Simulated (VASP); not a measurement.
# CoSi8Ni3 (P4/mmm) in VASP: notebook

The runs below take CoSi8Ni3 through single point, with PBE.

Program: VASP 6.6.1. These are calculated values, not measurements. Logs are shortened: lines on timing, memory, paths and dates and some standing lists are left out, and cuts for length are marked.

**1. The cell of the first run**

Symmetry: P4/mmm, No. 123, tetragonal system. The conventional cell has a = 3.837 Å, b = 3.837 Å, c = 10.753 Å, α = 90.00°, β = 90.00°, γ = 90.00°. Within 3.1 Å of Co (site symmetry 4/mmm) lie 8 Si at 2.32 Å. Si (site symmetry 2mm) has 4 Ni at 2.33 to 2.35 Å and 6 Si at 2.71 Å within 3.1 Å. Within 3.1 Å of Si (site symmetry 2mm) lie 2 Co at 2.32 Å and 2 Ni at 2.37 Å and 6 Si at 2.63 to 2.71 Å. Within 3.1 Å of Ni (site symmetry 4mm) lie 8 Si at 2.33 to 2.37 Å. Ni (site symmetry 4/mmm) has 8 Si at 2.35 Å within 3.1 Å.

**2. Single point, PBE**

Input file INCAR:

```
ALGO     = Normal         # electronic algorithm
EDIFF    = 1E-6           # SCF threshold, eV
ENCUT    = 520            # plane-wave cutoff, eV
GGA      = PE             # functional
ISIF     = 2              # what is computed and relaxed
ISMEAR   = 0              # smearing method
LASPH    = True           # aspherical terms in the spheres
LCHARG   = True           # write CHGCAR
LELF     = True           # ELF
LREAL    = False          # projectors in reciprocal space
LVHAR    = True         
LWAVE    = False          # write WAVECAR
NBANDS   = 48             # bands
NELM     = 80             # most SCF steps
PREC     = Accurate       # precision mode
SIGMA    = 0.1            # smearing width, eV
```

Input file KPOINTS:

```
k-points
0
Gamma
  10 10 4
```

Input file POSCAR:

```
CoSi8Ni3
1.0
    3.8367800000      0.0000000000      0.0000000000
    0.0000000000      3.8367800000      0.0000000000
    0.0000000000      0.0000000000     10.7534610000
Co Si Ni
1 8 3
Direct
    0.5000000000      0.5000000000      0.5000000000
    0.5000000000      0.0000000000      0.8741950000
    0.0000000000      0.5000000000      0.1258050000
    0.5000000000      0.0000000000      0.3779360000
    0.0000000000      0.5000000000      0.6220640000
    0.5000000000      0.0000000000      0.1258050000
    0.0000000000      0.5000000000      0.3779360000
    0.5000000000      0.0000000000      0.6220640000
    0.0000000000      0.5000000000      0.8741950000
    0.0000000000      0.0000000000      0.7515570000
    0.5000000000      0.5000000000      0.0000000000
    0.0000000000      0.0000000000      0.2484430000
```

Potentials or basis: VASP PAW PBE potentials, release 64 (Co, Si, Ni).

Launch:

```
$ cat potpaw_PBE.64/Co/POTCAR potpaw_PBE.64/Si/POTCAR potpaw_PBE.64/Ni/POTCAR > POTCAR
$ mpirun -np 1 vasp_std > vasp.out
```

OUTCAR:

```text
EDIFF = 1E-6
   ENCUT = 520
   GGA = PE
   ISIF = 2
   ISMEAR = 0
   LASPH = True
   LREAL = False
   NELM = 80
   PREC = Accurate

 ion  position               nearest neighbor table
   1  0.500  0.500  0.500-   4 2.32   5 2.32   7 2.32   8 2.32   4 2.32   8 2.32   5 2.32   7 2.32

   2  0.500  0.000  0.874-  10 2.33  10 2.33  11 2.35  11 2.35   6 2.71   8 2.71   9 2.71   9 2.71
                             9 2.71   9 2.71
   3  0.000  0.500  0.126-  12 2.33  12 2.33  11 2.35  11 2.35   9 2.71   7 2.71   6 2.71   6 2.71
                             6 2.71   6 2.71
   4  0.500  0.000  0.378-   1 2.32   1 2.32  12 2.37  12 2.37   8 2.63   6 2.71   7 2.71   7 2.71
                             7 2.71   7 2.71
   5  0.000  0.500  0.622-   1 2.32   1 2.32  10 2.37  10 2.37   7 2.63   9 2.71   8 2.71   8 2.71
                             8 2.71   8 2.71
   6  0.500  0.000  0.126-  12 2.33  12 2.33  11 2.35  11 2.35   2 2.71   4 2.71   3 2.71   3 2.71
                             3 2.71   3 2.71
   7  0.000  0.500  0.378-   1 2.32   1 2.32  12 2.37  12 2.37   5 2.63   3 2.71   4 2.71   4 2.71
                             4 2.71   4 2.71
   8  0.500  0.000  0.622-   1 2.32   1 2.32  10 2.37  10 2.37   4 2.63   2 2.71   5 2.71   5 2.71
                             5 2.71   5 2.71
   9  0.000  0.500  0.874-  10 2.33  10 2.33  11 2.35  11 2.35   3 2.71   5 2.71   2 2.71   2 2.71
                             2 2.71   2 2.71
  10  0.000  0.000  0.752-   2 2.33   9 2.33   9 2.33   2 2.33   5 2.37   8 2.37   5 2.37   8 2.37

  11  0.500  0.500  0.000-   2 2.35   3 2.35   6 2.35   9 2.35   2 2.35   6 2.35   3 2.35   9 2.35

  12  0.000  0.000  0.248-   3 2.33   6 2.33   3 2.33   6 2.33   4 2.37   7 2.37   4 2.37   7 2.37

  LATTYP: Found a simple tetragonal cell.
 ALAT       =     3.8367800000
 C/A-ratio  =     2.8027306752

  Lattice vectors:

 A1 = (   3.8367800000,   0.0000000000,   0.0000000000)
 A2 = (   0.0000000000,   3.8367800000,   0.0000000000)
 A3 = (   0.0000000000,   0.0000000000,  10.7534610000)

Analysis of symmetry for initial positions (statically):
=====================================================================
 Subroutine PRICEL returns:
 Original cell was already a primitive cell.

 Routine SETGRP: Setting up the symmetry group for a
 simple tetragonal supercell.

 Subroutine GETGRP returns: Found 16 space group operations
 (whereof 16 operations were pure point group operations)
[... 146 lines left out ...]
   PSTRESS=    0.0 pullay stress
   NELECT =      71.0000    total number of electrons
   NUPDOWN=      -1.0000    fix difference up-down
   EMIN   =  10.00;   EMAX   =-10.00  energy-range for DOS
   EFERMI =   0.00;   METHOD = LEGACY
   ISMEAR =     0;   SIGMA  =   0.10  broadening in eV -4-tet -1-fermi 0-gaus
   EFERMI_NEDOS =   21; number of points for ismear=-14 and -15
   IALGO  =     38    algorithm
   IMIX   =      4    mixing-type and parameters
     AMIX     =   0.40;   BMIX     =  1.00
     AMIX_MAG =   1.60;   BMIX_MAG =  1.00
  volume/ion in A,a.u.               =      13.19        89.02
  Fermi-wavevector in a.u.,A,eV,Ry     =   1.253142  2.368095 21.366109  1.570365
  Thomas-Fermi vector in A             =   2.387009
   LORBIT       =      0    0 simple, 1 ext, 2 COOP (PROOUT), +10 PAW based schemes
   GGA     = PE    functional components
   LHFCALC =     F    Hartree Fock is set to
   AEXX    =    0.0000 exact exchange contribution
   IVDW    =     0    specifies the selected vdW correction
   LEPSILON=     F    determine dielectric tensor
   LRPA    =     F    only Hartree local field effects (RPA)
 non-spin polarized calculation
 Gauss-broadening in eV      SIGMA  =   0.10
  energy-cutoff  :      520.00
  volume of cell :      158.30
 maximum number of plane-waves:      4292
 NGX is ok and might be reduce to    30
   NGX = 15   NGY = 15   NGZ = 39

 number of electron      71.0000032 magnetization

 Free energy of the ion-electron system (eV)
  ---------------------------------------------------
  ext. energy  EPLUGINS =         0.00000000
  ---------------------------------------------------
  free energy    TOTEN  =       -71.67025404 eV

  energy without entropy =      -71.65884202  energy(sigma->0) =      -71.66454803

 E-fermi :  10.2616     XC(G=0): -11.5863

 val. band max:       10.2603735115   @ k =   0.3000   0.0000   0.5000
 cond. band min:      10.2619740947   @ k =   0.0000   0.0000   0.2500
 fundamental gap:      0.0016005832
 Fermi energy:        10.2615657575

 k-point     1 :       0.0000    0.0000    0.0000
  band No.  band energies     occupation
      1      -3.3649      2.00000
      2      -2.1364      2.00000
      3      -2.1090      2.00000
      4       0.7115      2.00000
      5       2.4720      2.00000
      6       3.0913      2.00000
[... 1189 lines left out ...]
     46      13.7948      0.00000
     47      14.2378      0.00000

 [... further k-points ...]

 [bands above 47 left out]

------------------------ aborting loop because EDIFF is reached ----------------------------------------

  FORCE on cell =-STRESS in cart. coord.  units (eV):
  Direction    XX          YY          ZZ          XY          YZ          ZX
  --------------------------------------------------------------------------------------
  -------------------------------------------------------------------------------------
  Total       -0.0372962     -0.0372962     -0.0511025      0.0000000      0.0000000     -0.0000000
  in kB       -0.3774795     -0.3774795     -0.5172142      0.0000000      0.0000000     -0.0000000
  external PRESSURE =      -0.4240577 kB  Pullay stress =       0.0000000 kB

 VOLUME and BASIS-vectors are now :
 -----------------------------------------------------------------------------
  energy-cutoff  :      520.00
  volume of cell :      158.30
      direct lattice vectors                 reciprocal lattice vectors
     3.836780000  0.000000000  0.000000000     0.260635220  0.000000000  0.000000000
     0.000000000  3.836780000  0.000000000     0.000000000  0.260635220  0.000000000
     0.000000000  0.000000000 10.753461000     0.000000000  0.000000000  0.092993316

 POSITION                                       TOTAL-FORCE (eV/Angst)
 -----------------------------------------------------------------------------------
      1.91839      1.91839      5.37673        -0.000000     -0.000000      0.000000
      1.91839      0.00000      9.40062         0.000000     -0.000000     -0.003004
      0.00000      1.91839      1.35284        -0.000000     -0.000000      0.003004
      1.91839      0.00000      4.06412        -0.000000      0.000000      0.000004
      0.00000      1.91839      6.68934        -0.000000      0.000000     -0.000004
      1.91839      0.00000      1.35284        -0.000000      0.000000      0.003004
      0.00000      1.91839      4.06412         0.000000     -0.000000      0.000004
      1.91839      0.00000      6.68934         0.000000     -0.000000     -0.000004
      0.00000      1.91839      9.40062         0.000000      0.000000     -0.003004
      0.00000      0.00000      8.08184        -0.000000     -0.000000     -0.000924
      1.91839      1.91839      0.00000        -0.000000     -0.000000      0.000000
      0.00000      0.00000      2.67162        -0.000000     -0.000000      0.000924
 -----------------------------------------------------------------------------------
    total drift:                                0.000000      0.000000     -0.000000

  FREE ENERGIE OF THE ION-ELECTRON SYSTEM (eV)
  ---------------------------------------------------
  free  energy   TOTEN  =       -71.6702540413 eV

  energy  without entropy=      -71.6588420181  energy(sigma->0) =      -71.66454803
```

OSZICAR:

```text
N       E                     dE             d eps       ncg     rms          rms(c)
DAV:   1     0.467527975819E+03    0.46753E+03   -0.29093E+04  6048   0.153E+03
DAV:   2    -0.324545455546E+02   -0.49998E+03   -0.47822E+03  6048   0.354E+02
[... 12 lines left out ...]
DAV:  15    -0.716704493345E+02   -0.20310E-04   -0.21997E-03  7552   0.348E-01    0.227E-01
DAV:  16    -0.716703267037E+02    0.12263E-03   -0.22244E-04  8984   0.147E-01    0.161E-01
DAV:  17    -0.716702710119E+02    0.55692E-04   -0.14249E-04  9384   0.133E-01    0.693E-02
DAV:  18    -0.716702551234E+02    0.15889E-04   -0.10927E-04  8728   0.107E-01    0.315E-02
DAV:  19    -0.716702562611E+02   -0.11377E-05   -0.15696E-05  7416   0.453E-02    0.207E-02
DAV:  20    -0.716702542321E+02    0.20290E-05   -0.42392E-06  6104   0.281E-02    0.640E-03
DAV:  21    -0.716702540413E+02    0.19088E-06   -0.10120E-06  3840   0.851E-03
   1 F= -.71670254E+02 E0= -.71664548E+02  d E =-.114120E-01
```

stdout:

```text
POSCAR found type information on POSCAR CoSiNi
 POSCAR found :  3 types and      12 ions
 scaLAPACK will be used
 LDA part: xc-table for (Slater+PW92), standard interpolation
 POSCAR, INCAR and KPOINTS ok, starting setup
 FFT: planning ... GRIDC
 FFT: planning ... GRID_SOFT
 FFT: planning ... GRID
 WAVECAR not read
 entering main loop
```

Run time: 13 min. Hardware: 1 thread of Intel Xeon 6975P-C, shared host; peak memory 0.52 GiB.

What came out:

* Free energy: -71.6703 eV
* Pressure: 0.0 GPa
* Largest force: 0.003 eV/Å

Forces in eV/Å, atoms in the order of the input:
```
Co   0.000  0.000  0.000
Si   0.000  0.000 -0.003
Si   0.000  0.000  0.003
Si   0.000  0.000  0.000
Si   0.000  0.000  0.000
Si   0.000  0.000  0.003
Si   0.000  0.000  0.000
Si   0.000  0.000  0.000
Si   0.000  0.000 -0.003
Ni   0.000  0.000 -0.001
Ni   0.000  0.000  0.000
Ni   0.000  0.000  0.001
```

Levels at points of the mesh, in eV from the Fermi level:
| k point | band 33 | band 34 | band 35 | band 36 | band 37 | band 38 | band 39 | band 40 |
| --- | --- | --- | --- | --- | --- | --- | --- | --- |
| (0.00, 0.00, 0.00) | -1.12 | -0.35 | -0.30 | -0.15 | 0.34 | 1.64 | 2.08 | 2.11 |
| (0.50, 0.00, 0.00) | -1.26 | -1.11 | -0.94 | -0.72 | 1.10 | 1.30 | 1.91 | 2.03 |
| (0.50, 0.50, 0.00) | -2.53 | -2.24 | -1.98 | -1.62 | 0.02 | 0.02 | 1.78 | 1.79 |
| (0.00, 0.00, 0.50) | -0.25 | 0.02 | 0.02 | 0.38 | 0.38 | 0.45 | 1.26 | 1.41 |
| (0.50, 0.00, 0.50) | -1.16 | -1.12 | -0.99 | -0.78 | 1.17 | 1.21 | 1.25 | 1.71 |
| (0.50, 0.50, 0.50) | -2.53 | -2.49 | -1.98 | -1.64 | 0.38 | 0.38 | 0.91 | 0.91 |

Spin polarisation is off, so any magnetic state and its effect on volume and gap are missing.

[end of part 1 of 2]
